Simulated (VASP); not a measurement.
A run of VASP 6.6.1:

Contents of POSCAR:

```
Ga4AsN3
1.0
    4.8002853629      0.0000000000      0.0000000000
    0.0000000000      4.8002853629      0.0000000000
    0.0000000000      0.0000000000      4.8002853629
N Ga As
3 4 1
Direct
    0.5000000000      0.0000000000      0.0000000000
    0.0000000000      0.5000000000      0.0000000000
    0.0000000000      0.0000000000      0.5000000000
    0.2269913529      0.7730086471      0.7730086471
    0.7730086471      0.2269913529      0.7730086471
    0.7730086471      0.7730086471      0.2269913529
    0.2269913529      0.2269913529      0.2269913529
    0.5000000000      0.5000000000      0.5000000000
```

File INCAR.step1:

```
SYSTEM = Ga4AsN3
PREC     = Accurate       ! precision mode
ENCUT    = 520            ! plane-wave cutoff, eV
ISMEAR   = -1             ! smearing method
SIGMA    = 0.02           ! smearing width, eV
LREAL    = .FALSE.        ! projectors in reciprocal space
LASPH    = .TRUE.         ! aspherical terms in the spheres
NELM     = 60             ! most SCF steps
NBANDS   = 46             ! bands
GGA      = PE             ! functional
ALGO     = Normal         ! electronic algorithm
EDIFF    = 1E-4           ! SCF threshold, eV
LWAVE    = .TRUE.         ! write WAVECAR
LCHARG   = .FALSE.        ! write CHGCAR
```

The input INCAR.step2:

```
SYSTEM = Ga4AsN3
PREC     = Accurate       ! precision mode
ENCUT    = 520            ! plane-wave cutoff, eV
EDIFF    = 1E-7           ! SCF threshold, eV
ISMEAR   = -1             ! smearing method
SIGMA    = 0.02           ! smearing width, eV
LREAL    = .FALSE.        ! projectors in reciprocal space
LASPH    = .TRUE.         ! aspherical terms in the spheres
NELM     = 60             ! most SCF steps
ALGO     = Normal         ! electronic algorithm
ISIF     = 2              ! what is computed and relaxed
LWAVE    = .FALSE.        ! write WAVECAR
LCHARG   = .TRUE.         ! write CHGCAR
METAGGA  = R2SCAN         ! meta-GGA
LMIXTAU  = .TRUE.       
LELF     = .TRUE.         ! ELF
LVHAR    = .TRUE.       
NBANDS   = 46             ! bands
ISTART   = 1
```

File KPOINTS:

```
regular mesh
0
G
  6 6 6
  0 0 0
```

Potentials or basis: VASP PAW PBE potentials, release 64 (N, Ga_d, As).

Run with:

```bash
$ cat potpaw_PBE.64/N/POTCAR potpaw_PBE.64/Ga_d/POTCAR potpaw_PBE.64/As/POTCAR > POTCAR
$ cp INCAR.step1 INCAR
$ mpirun -np 1 vasp_std > vasp.out
$ cp INCAR.step2 INCAR
$ mpirun -np 1 vasp_std > vasp.out
```

Hardware: 1 thread of AMD EPYC 9R45 96-Core Processor (Zen 5) (shared host).

Question: How long does it take, and how much memory?

Answer: It took 3.5 min on 1 thread of AMD EPYC 9R45 96-Core Processor (Zen 5) (shared host), peak memory 0.24 GiB. Counts: k points 20.
